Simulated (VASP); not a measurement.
A run of VASP 6.6.1 is set up as follows.

File INCAR:

```
SYSTEM = Mg5SiN2
PREC     = Accurate       ! precision mode
ENCUT    = 840            ! plane-wave cutoff, eV
EDIFF    = 1E-6           ! SCF threshold, eV
ISMEAR   = 0              ! smearing method
SIGMA    = 0.15           ! smearing width, eV
LREAL    = .FALSE.        ! projectors in reciprocal space
LASPH    = .TRUE.         ! aspherical terms in the spheres
NELM     = 120            ! most SCF steps
ALGO     = Normal         ! electronic algorithm
ISIF     = 2              ! what is computed and relaxed
LWAVE    = .FALSE.        ! write WAVECAR
LCHARG   = .TRUE.         ! write CHGCAR
GGA      = PE             ! functional
LELF     = .TRUE.         ! ELF
LVHAR    = .TRUE.       
NBANDS   = 42             ! bands
GGA_COMPAT= .FALSE.
```

Contents of KPOINTS:

```
Automatic mesh
0
G
  3 3 2
  0 0 0
```

The input POSCAR:

```
Mg5SiN2
1.0
    5.4876403605      0.0000000000      0.0000000000
   -2.7438201803      4.7524359590      0.0000000000
    0.0000000000      0.0000000000      5.4341978715
Mg Si N
5 1 2
Direct
    0.3333333333      0.6666666667      0.0000000000
    0.6666666667      0.3333333333      0.0000000000
    0.5000000000      0.0000000000      0.5000000000
    0.0000000000      0.5000000000      0.5000000000
    0.5000000000      0.5000000000      0.5000000000
    0.0000000000      0.0000000000      0.0000000000
    0.0000000000      0.0000000000      0.6160961338
    0.0000000000      0.0000000000      0.3839038662
```

Potentials or basis: VASP PAW PBE potentials, release 64 (Mg_sv, Si, N).

Command:

```sh
$ cat potpaw_PBE.64/Mg_sv/POTCAR potpaw_PBE.64/Si/POTCAR potpaw_PBE.64/N/POTCAR > POTCAR
$ mpirun -np 1 vasp_std > vasp.out
```

Estimate the largest force.

0.210 eV/Å.

Predict the band gap on the k mesh.

zero (bands 32 and 33 overlap by 0.92 eV).

What does it give for the pressure?

0.3 GPa.

Stress tensor (GPa, compression positive):
```
0.36 0.00 0.00
0.00 0.36 0.00
0.00 0.00 0.22
```

Caveat: the k points lie up to 0.58 Å⁻¹ apart, too coarse for converged energies and pressures of a metal.

Time and hardware: the PBE single point behind this (8 atoms in its input) took 65 s of wall time on one MPI rank of Intel Xeon Platinum 8488C (Sapphire Rapids). The host was shared with other jobs, which can slow a run.
